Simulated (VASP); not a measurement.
# HRh2 in VASP: a series of runs

The runs below take HRh2 through single point, with PBE.

Program: VASP 6.6.1. These are calculated values, not measurements. Logs are shortened: lines on timing, memory, paths and dates and some standing lists are left out, and cuts for length are marked.

## 1. The cell of the first run

It takes space group Fm-3m (No. 225, cubic). Conventional cell: a = 5.153 Å, b = 5.153 Å, c = 5.153 Å, α = 90.00°, β = 90.00°, γ = 90.00°. H (site symmetry m-3m) has 8 Rh at 2.23 Å within 3.0 Å. Rh (site symmetry -43m) has 4 H at 2.23 Å and 6 Rh at 2.58 Å within 3.0 Å.

## 2. Single point, PBE

Contents of INCAR:

```
SYSTEM = HRh2
ALGO = Normal ; EDIFF = 1E-6
ENCUT = 520 ; GGA = PE
ISIF = 2 ; ISMEAR = -1
LASPH = .TRUE. ; LCHARG = .FALSE.
LREAL = .FALSE. ; LWAVE = .FALSE.
NBANDS = 22 ; NELM = 100
PREC = Accurate ; SIGMA = 0.05
```

Contents of KPOINTS:

```
k-points
0
G
  9 9 9
  0 0 0
```

Contents of POSCAR:

```
HRh2
1.0
    0.0000000000      2.5763900000      2.5763900000
    2.5763900000      0.0000000000      2.5763900000
    2.5763900000      2.5763900000      0.0000000000
H Rh
1 2
Direct
    0.0000000000      0.0000000000      0.0000000000
    0.2500000000      0.2500000000      0.2500000000
    0.7500000000      0.7500000000      0.7500000000
```

Potentials or basis: VASP PAW PBE potentials, release 64 (H, Rh_pv).

Command:

```console
> cat potpaw_PBE.64/H/POTCAR potpaw_PBE.64/Rh_pv/POTCAR > POTCAR
> mpirun -np 1 vasp_std > vasp.out
```

OUTCAR:

```text
SYSTEM = HRh2
   EDIFF = 1E-6
   ENCUT = 520
   GGA = PE
   ISIF = 2
   ISMEAR = -1
   LASPH = .TRUE.
   LREAL = .FALSE.
   NELM = 100
   PREC = Accurate

 ion  position               nearest neighbor table
   1  0.000  0.000  0.000-
   2  0.250  0.250  0.250-   3 2.58   3 2.58   3 2.58   3 2.58   3 2.58   3 2.58
   3  0.750  0.750  0.750-   2 2.58   2 2.58   2 2.58   2 2.58   2 2.58   2 2.58

  LATTYP: Found a face centered cubic cell.
 ALAT       =     5.1527800000

  Lattice vectors:

 A1 = (   0.0000000000,   2.5763900000,   2.5763900000)
 A2 = (   2.5763900000,   0.0000000000,   2.5763900000)
 A3 = (   2.5763900000,   2.5763900000,   0.0000000000)

Analysis of symmetry for initial positions (statically):
=====================================================================
 Subroutine PRICEL returns:
 Original cell was already a primitive cell.

 Routine SETGRP: Setting up the symmetry group for a
 face centered cubic supercell.

 Subroutine GETGRP returns: Found 48 space group operations
 (whereof 48 operations were pure point group operations)
 out of a pool of 48 trial point group operations.

The static configuration has the point symmetry O_h .

Analysis of symmetry for dynamics (positions and initial velocities):
=====================================================================
 Subroutine PRICEL returns:
 Original cell was already a primitive cell.

 Routine SETGRP: Setting up the symmetry group for a
 face centered cubic supercell.

 Subroutine GETGRP returns: Found 48 space group operations
 (whereof 48 operations were pure point group operations)
 out of a pool of 48 trial point group operations.

The dynamic configuration has the point symmetry O_h .

 Subroutine INISYM returns: Found 48 space group operations
 (whereof 48 operations are pure point group operations),
 and found     1 'primitive' translations

----------------------------------------------------------------------------------------

                                     Primitive cell

  volume of cell :      34.2030

  direct lattice vectors                    reciprocal lattice vectors
     0.000000000  2.576390000  2.576390000    -0.194069997  0.194069997  0.194069997
     2.576390000  0.000000000  2.576390000     0.194069997 -0.194069997  0.194069997
     2.576390000  2.576390000  0.000000000     0.194069997  0.194069997 -0.194069997

  length of vectors
     3.643565680  3.643565680  3.643565680     0.336139095  0.336139095  0.336139095

  position of ions in fractional coordinates (direct lattice)
     0.000000000  0.000000000  0.000000000
     0.250000000  0.250000000  0.250000000
     0.750000000  0.750000000  0.750000000

  ion indices of the primitive-cell ions
   primitive index   ion index
                 1           1
                 2           2
                 3           3

----------------------------------------------------------------------------------------

 KPOINTS: k-points

Automatic generation of k-mesh.
 Grid dimensions read from file:
 generate k-points for:    9    9    9

 Generating k-lattice:

  Cartesian coordinates                     Fractional coordinates (reciprocal lattice)
    -0.021563333  0.021563333  0.021563333     0.111111111  0.000000000  0.000000000
     0.021563333 -0.021563333  0.021563333     0.000000000  0.111111111  0.000000000
     0.021563333  0.021563333 -0.021563333     0.000000000  0.000000000  0.111111111

  Length of vectors
     0.037348788  0.037348788  0.037348788

  Shift w.r.t. Gamma in fractional coordinates (k-lattice)
     0.000000000  0.000000000  0.000000000

 Subroutine IBZKPT returns following result:
 ===========================================

 Found     35 irreducible k-points:

 Following reciprocal coordinates:
            Coordinates               Weight
  0.000000  0.000000  0.000000      1.000000
  0.111111  0.000000  0.000000      8.000000
  0.222222  0.000000  0.000000      8.000000
  0.333333  0.000000  0.000000      8.000000
  0.444444  0.000000  0.000000      8.000000
  0.111111  0.111111  0.000000      6.000000
[... 16 lines left out ...]
 -0.333333  0.333333  0.000000     12.000000
  0.444444  0.444444  0.000000      6.000000
 [... further k-points ...]
   k-points           NKPTS =     35   k-points in BZ     NKDIM =     35   number of bands    NBANDS=     22
   number of dos      NEDOS =    301   number of ions     NIONS =      3
   total plane-waves  NPLWV =  21952
   dimension x,y,z NGX =    28 NGY =   28 NGZ =   28
   dimension x,y,z NGXF=    56 NGYF=   56 NGZF=   56
   ions per type =               1   2
   NGX,Y,Z   is equivalent  to a cutoff of  12.78, 12.78, 12.78 a.u.
   NGXF,Y,Z  is equivalent  to a cutoff of  25.55, 25.55, 25.55 a.u.
 SYSTEM =  HRh2
   PREC   = accura    normal or accurate (medium, high low for compatibility)
   ISTART =      0    job   : 0-new  1-cont  2-samecut
   ICHARG =      2    charge: 1-file 2-atom 10-const
   ISPIN  =      1    spin polarized calculation?
   LNONCOLLINEAR =      F non collinear calculations
   LSORBIT =      F    spin-orbit coupling
   LASPH  =      T    aspherical Exc in radial PAW
   ENCUT  =  520.0 eV  38.22 Ry    6.18 a.u.   6.77  6.77  6.77*2*pi/ulx,y,z
   NELM   =    100;   NELMIN=  2; NELMDL= -5     # of ELM steps
   EDIFF  = 0.1E-05   stopping-criterion for ELM
   LREAL  =      F    real-space projection
   EDIFFG = 0.1E-04   stopping-criterion for IOM
   NSW    =      0    number of steps for IOM
   IBRION =     -1    ionic relax: 0-MD 1-quasi-New 2-CG
   NFREE  =      0    steps in history (QN), initial steepest desc. (CG)
   ISIF   =      2    stress and relaxation
   ISYM   =      2    0-nonsym 1-usesym 2-fastsym
   POTIM  = 0.5000    time-step for ionic-motion
   TEBEG  =    0.0;   TEEND  =   0.0 temperature during run
   PSTRESS=    0.0 pullay stress
   NELECT =      31.0000    total number of electrons
   NUPDOWN=      -1.0000    fix difference up-down
   EMIN   =  10.00;   EMAX   =-10.00  energy-range for DOS
   EFERMI =   0.00;   METHOD = LEGACY
   ISMEAR =    -1;   SIGMA  =   0.05  broadening in eV -4-tet -1-fermi 0-gaus
   EFERMI_NEDOS =   21; number of points for ismear=-14 and -15
   IALGO  =     38    algorithm
   IMIX   =      4    mixing-type and parameters
     AMIX     =   0.40;   BMIX     =  1.00
     AMIX_MAG =   1.60;   BMIX_MAG =  1.00
  volume/ion in A,a.u.               =      11.40        76.94
  Fermi-wavevector in a.u.,A,eV,Ry     =   1.584311  2.993914 34.151189  2.510042
  Thomas-Fermi vector in A             =   2.683948
   LORBIT       =      0    0 simple, 1 ext, 2 COOP (PROOUT), +10 PAW based schemes
   GGA     = PE    functional components
   LHFCALC =     F    Hartree Fock is set to
   AEXX    =    0.0000 exact exchange contribution
   IVDW    =     0    specifies the selected vdW correction
   LEPSILON=     F    determine dielectric tensor
   LRPA    =     F    only Hartree local field effects (RPA)
 non-spin polarized calculation
  energy-cutoff  :      520.00
  volume of cell :       34.20
 maximum number of plane-waves:       941
   NGX = 13   NGY = 13   NGZ = 13

 number of electron      30.9999992 magnetization

 Free energy of the ion-electron system (eV)
  ---------------------------------------------------
  ext. energy  EPLUGINS =         0.00000000
  ---------------------------------------------------
  free energy    TOTEN  =       -16.10997955 eV

  energy without entropy =      -16.07570564  energy(sigma->0) =      -16.09284260

 E-fermi :   9.2407     XC(G=0): -12.9094

 val. band max:        9.2297998506   @ k =  -0.1111   0.1111   0.0000
 cond. band min:       9.2506256892   @ k =  -0.4444   0.2222   0.1111
 fundamental gap:      0.0208258386
 Fermi energy:         9.2406951007

 k-point     1 :       0.0000    0.0000    0.0000
  band No.  band energies     occupation
      1     -37.1978      2.00000
      2     -37.1978      2.00000
      3     -37.1978      2.00000
      4     -36.7351      2.00000
      5     -36.7351      2.00000
      6     -36.7351      2.00000
[... 14 lines left out ...]
     21      20.3891      0.00000
     22      24.1301      0.00000

 k-point     2 :       0.1111    0.0000    0.0000
  band No.  band energies     occupation
      1     -37.1867      2.00000
      2     -37.1848      2.00000
      3     -37.1848      2.00000
      4     -36.7524      2.00000
      5     -36.7500      2.00000
      6     -36.7500      2.00000
[... 14 lines left out ...]
     21      20.6486      0.00000
     22      23.5768      0.00000

 k-point     3 :       0.2222    0.0000    0.0000
  band No.  band energies     occupation
      1     -37.1538      2.00000
      2     -37.1470      2.00000
      3     -37.1470      2.00000
      4     -36.8009      2.00000
      5     -36.7926      2.00000
      6     -36.7926      2.00000
[... 14 lines left out ...]
     21      21.1478      0.00000
     22      22.8234      0.00000

 k-point     4 :       0.3333    0.0000    0.0000
  band No.  band energies     occupation
      1     -37.1010      2.00000
      2     -37.0881      2.00000
      3     -37.0881      2.00000
      4     -36.8715      2.00000
      5     -36.8569      2.00000
      6     -36.8569      2.00000
[... 14 lines left out ...]
     21      21.4967      0.00000
     22      22.5965      0.00000

 k-point     5 :       0.4444    0.0000    0.0000
  band No.  band energies     occupation
      1     -37.0318      2.00000
      2     -37.0144      2.00000
      3     -37.0144      2.00000
      4     -36.9522      2.00000
      5     -36.9341      2.00000
      6     -36.9341      2.00000
[... 417 lines left out ...]
 k-point    22 :      -0.4444    0.3333    0.0000
  band No.  band energies     occupation
      1     -37.3079      2.00000
      2     -37.2100      2.00000
      3     -37.2047      2.00000
      4     -36.7507      2.00000
      5     -36.7460      2.00000
      6     -36.6618      2.00000
[... 14 lines left out ...]
     21      17.9303      0.00000
     22      23.6808      0.00000

 k-point    23 :      -0.3333    0.3333    0.0000
  band No.  band energies     occupation
      1     -37.3058      2.00000
      2     -37.1470      2.00000
      3     -37.1372      2.00000
      4     -36.8225      2.00000
      5     -36.8141      2.00000
      6     -36.6577      2.00000
[... 14 lines left out ...]
     21      17.8967      0.00000
     22      23.9850      0.00000

 k-point    24 :       0.4444    0.4444    0.0000
  band No.  band energies     occupation
      1     -37.3252      2.00000
      2     -37.2654      2.00000
      3     -37.2654      2.00000
      4     -36.6842      2.00000
      5     -36.6842      2.00000
      6     -36.6498      2.00000
[... 14 lines left out ...]
     21      17.0340      0.00000
     22      21.6485      0.00000

 [... further k-points ...]

------------------------ aborting loop because EDIFF is reached ----------------------------------------

  FORCE on cell =-STRESS in cart. coord.  units (eV):
  Direction    XX          YY          ZZ          XY          YZ          ZX
  --------------------------------------------------------------------------------------
  -------------------------------------------------------------------------------------
  Total        0.0321675      0.0321675      0.0321675     -0.0000000     -0.0000000      0.0000000
  in kB        1.5068252      1.5068252      1.5068252     -0.0000000     -0.0000000      0.0000000
  external PRESSURE =       1.5068252 kB  Pullay stress =       0.0000000 kB

 VOLUME and BASIS-vectors are now :
 -----------------------------------------------------------------------------
  energy-cutoff  :      520.00
  volume of cell :       34.20
      direct lattice vectors                 reciprocal lattice vectors
     0.000000000  2.576390000  2.576390000    -0.194069997  0.194069997  0.194069997
     2.576390000  0.000000000  2.576390000     0.194069997 -0.194069997  0.194069997
     2.576390000  2.576390000  0.000000000     0.194069997  0.194069997 -0.194069997

 POSITION                                       TOTAL-FORCE (eV/Angst)
 -----------------------------------------------------------------------------------
      0.00000      0.00000      0.00000         0.000000     -0.000000      0.000000
      1.28819      1.28819      1.28819        -0.000000     -0.000000      0.000000
      3.86458      3.86458      3.86458         0.000000      0.000000     -0.000000
 -----------------------------------------------------------------------------------
    total drift:                                0.000000      0.000000      0.000000

  FREE ENERGIE OF THE ION-ELECTRON SYSTEM (eV)
  ---------------------------------------------------
  free  energy   TOTEN  =       -16.1099795508 eV

  energy  without entropy=      -16.0757056411  energy(sigma->0) =      -16.09284260
```

Run time: 23 s. Hardware: 1 thread of Intel Xeon Platinum 8259CL at 2.50GHz (Skylake/Cascade Lake), shared host; peak memory 0.17 GiB.

Results:

| Property | Result |
| --- | --- |
| Free energy | -16.1100 eV |
| Pressure | 0.2 GPa |
| Band gap on the k mesh | zero (an odd number of electrons rules out a gap without spin polarisation) |

## 3. Single point, PBE

This run uses another cell than the first one, of 11.63 Å³/atom.

Contents of INCAR:

```
PREC = Accurate
ENCUT = 520
EDIFF = 1E-7
ISMEAR = -1
SIGMA = 0.05
LREAL = False
LASPH = True
NELM = 80
ALGO = Normal
ISIF = 2
LWAVE = False
LCHARG = False
GGA = PE
NBANDS = 22
```

Contents of KPOINTS:

```
regular mesh
0
Gamma
  9 9 9
```

Contents of POSCAR:

```
HRh2
1.0
    0.0000000000      2.5934526827      2.5934526827
    2.5934526827      0.0000000000      2.5934526827
    2.5934526827      2.5934526827      0.0000000000
H Rh
1 2
Direct
    0.0000000000      0.0000000000      0.0000000000
    0.2500000000      0.2500000000      0.2500000000
    0.7500000000      0.7500000000      0.7500000000
```

Potentials or basis: VASP PAW PBE potentials, release 64 (H, Rh_pv).

Command:

```console
> cat potpaw_PBE.64/H/POTCAR potpaw_PBE.64/Rh_pv/POTCAR > POTCAR
> mpirun -np 1 vasp_std > vasp.out
```

It took 28 s on 1 thread of Intel Xeon Platinum 8259CL at 2.50GHz (Skylake/Cascade Lake), shared host; peak memory 0.16 GiB.

Results (log left out):

* Free energy: -16.1032 eV
* Pressure: -3.5 GPa
* Band gap on the k mesh: zero (an odd number of electrons rules out a gap without spin polarisation)

Levels at points of the mesh, in eV from the Fermi level:
```csv
k point,band 13,band 14,band 15,band 16,band 17,band 18
"(0.00, 0.00, 0.00)",0.54,0.54,0.54,2.09,2.09,3.11
```

Caveat: the cell stands under tension.

## 4. Single point, PBE

This run uses another cell than the first one, of 11.86 Å³/atom.

Contents of INCAR:

```
SYSTEM = HRh2
ALGO     = Normal         ! electronic algorithm
EDIFF    = 1E-6           ! SCF threshold, eV
ENCUT    = 520            ! plane-wave cutoff, eV
GGA      = PE             ! functional
ISIF     = 2              ! what is computed and relaxed
ISMEAR   = -1             ! smearing method
LASPH    = .True.         ! aspherical terms in the spheres
LCHARG   = .False.        ! write CHGCAR
LREAL    = .False.        ! projectors in reciprocal space
LWAVE    = .False.        ! write WAVECAR
NBANDS   = 22             ! bands
NELM     = 100            ! most SCF steps
PREC     = Accurate       ! precision mode
SIGMA    = 0.05           ! smearing width, eV
```

Contents of KPOINTS:

```
k-points
0
Gamma
  9 9 9
  0 0 0
```

Contents of POSCAR:

```
HRh2
1.0
    0.0000000000      2.6102937564      2.6102937564
    2.6102937564      0.0000000000      2.6102937564
    2.6102937564      2.6102937564      0.0000000000
H Rh
1 2
Direct
    0.0000000000      0.0000000000      0.0000000000
    0.2500000000      0.2500000000      0.2500000000
    0.7500000000      0.7500000000      0.7500000000
```

Command:

```console
> cat potpaw_PBE.64/H/POTCAR potpaw_PBE.64/Rh_pv/POTCAR > POTCAR
> mpirun -np 1 vasp_std > vasp.out
```

Run time: 23 s. Hardware: 1 thread of Intel Xeon Platinum 8259CL at 2.50GHz (Skylake/Cascade Lake), shared host; peak memory 0.17 GiB.

Results (log left out):

```yaml
Free_energy: -16.0818 eV
Pressure: -6.7 GPa
Band_gap_on_the_k_mesh: zero (an odd number of electrons rules out a gap without spin polarisation)
```

Levels at points of the mesh, in eV from the Fermi level:
| k point | band 11 | band 12 | band 13 | band 14 | band 15 | band 16 | band 17 | band 18 | band 19 | band 20 |
| --- | --- | --- | --- | --- | --- | --- | --- | --- | --- | --- |
| (0.00, 0.00, 0.00) | -4.21 | -4.21 | 0.52 | 0.52 | 0.52 | 2.03 | 2.03 | 3.13 | 10.82 | 10.82 |

Caveat: the cell stands under tension.

## 5. Single point, PBE

This run uses another cell than the first one, of 12.09 Å³/atom.

Contents of INCAR:

```
SYSTEM = HRh2
PREC = Accurate
ENCUT = 520
EDIFF = 1E-7
ISMEAR = -1
SIGMA = 0.05
LREAL = .FALSE.
LASPH = .TRUE.
NELM = 100
ALGO = Normal
ISIF = 2
LWAVE = .FALSE.
LCHARG = .FALSE.
GGA = PE
NBANDS = 22
```

Contents of KPOINTS:

```
Automatic mesh
0
G
  9 9 9
  0 0 0
```

Contents of POSCAR:

```
HRh2
1.0
    0.0000000000      2.6269202796      2.6269202796
    2.6269202796      0.0000000000      2.6269202796
    2.6269202796      2.6269202796      0.0000000000
H Rh
1 2
Direct
    0.0000000000      0.0000000000      0.0000000000
    0.2500000000      0.2500000000      0.2500000000
    0.7500000000      0.7500000000      0.7500000000
```

Command:

```console
> cat potpaw_PBE.64/H/POTCAR potpaw_PBE.64/Rh_pv/POTCAR > POTCAR
> mpirun -np 1 vasp_std > vasp.out
```

Wall time 29 s (1 thread of Intel Xeon Platinum 8259CL at 2.50GHz (Skylake/Cascade Lake), shared host); peak memory 0.17 GiB.

It converged, with:

| Quantity | Value |
| --- | --- |
| Free energy | -16.0473 eV |
| Pressure | -9.6 GPa |
| Band gap on the k mesh | zero (an odd number of electrons rules out a gap without spin polarisation) |

Levels at points of the mesh, in eV from the Fermi level:
| k point | band 13 | band 14 | band 15 | band 16 | band 17 | band 18 |
| --- | --- | --- | --- | --- | --- | --- |
| (0.00, 0.00, 0.00) | 0.50 | 0.50 | 0.50 | 1.96 | 1.96 | 3.14 |

Caveat: the cell stands under tension.

## 6. Single point, PBE (atoms moved at random)

Contents of INCAR:

```
ALGO = Normal ; EDIFF = 1E-7
ENCUT = 520 ; GGA = PE
ISIF = 2 ; ISMEAR = -1
LASPH = T ; LCHARG = F
LREAL = F ; LWAVE = F
NBANDS = 22 ; NELM = 100
PREC = Accurate ; SIGMA = 0.05
```

Contents of KPOINTS:

```
k-points
0
Gamma
  9 9 9
```

Contents of POSCAR:

```
HRh2
1.0
    0.0000000000      2.5763900000      2.5763900000
    2.5763900000      0.0000000000      2.5763900000
    2.5763900000      2.5763900000      0.0000000000
H Rh
1 2
Direct
    0.0102170000      0.0022720000     -0.0122180000
    0.2578770000      0.2752260000      0.2339250000
    0.7480860000      0.7474410000      0.7502470000
```

Potentials or basis: VASP PAW PBE potentials, release 64 (H, Rh_pv).

Command:

```console
> cat potpaw_PBE.64/H/POTCAR potpaw_PBE.64/Rh_pv/POTCAR > POTCAR
> mpirun -np 1 vasp_std > vasp.out
```

It took 5.7 min on 1 thread of Intel Xeon Platinum 8259CL at 2.50GHz (Skylake/Cascade Lake), shared host; peak memory 0.34 GiB.

The run converged. Its results:

| Item | Value |
| --- | --- |
| Free energy | -16.0857 eV |
| Pressure | 0.9 GPa |
| Largest force | 0.522 eV/Å |
| Band gap on the k mesh | zero (an odd number of electrons rules out a gap without spin polarisation) |

Forces in eV/Å, atoms in the order of the input:
```
H   -0.062  0.008 -0.008
Rh  -0.086  0.068 -0.488
Rh   0.148 -0.076  0.495
```

Stress tensor (GPa, compression positive):
```
 0.25 -0.76 -0.12
-0.76  0.09 -0.10
-0.12 -0.10  2.47
```

Levels at points of the mesh, in eV from the Fermi level:
```csv
k point,band 13,band 14,band 15,band 16,band 17,band 18
"(0.00, 0.00, 0.00)",0.48,0.56,0.58,2.15,2.16,3.20
```

Caveat: the cell differs from its parent crystal (atoms moved at random).

## 7. Summary

```tsv
cell	gap on the mesh (eV)	pressure (GPa)
a = 3.644 Å, angles 60.0°, 3 atoms, atomic positions A	none	0.2
a = 3.668 Å, angles 60.0°, 3 atoms, atomic positions A	none	-3.5
a = 3.692 Å, angles 60.0°, 3 atoms, atomic positions A	none	-6.7
a = 3.715 Å, angles 60.0°, 3 atoms, atomic positions A	none	-9.6
a = 3.644 Å, angles 60.0°, 3 atoms, atomic positions B	none	0.9
```

Alike in all rows: task single point; level PBE; potentials or basis VASP PAW PBE potentials, release 64 (H, Rh_pv); no spin polarisation; k mesh 9 × 9 × 9; cutoff (eV) 520; smearing fermi-dirac 0.05 eV.

Caveats: the cell stands under tension (at least some runs).

Total energies depend on the potentials used, so only differences within one code and one set of settings carry meaning.
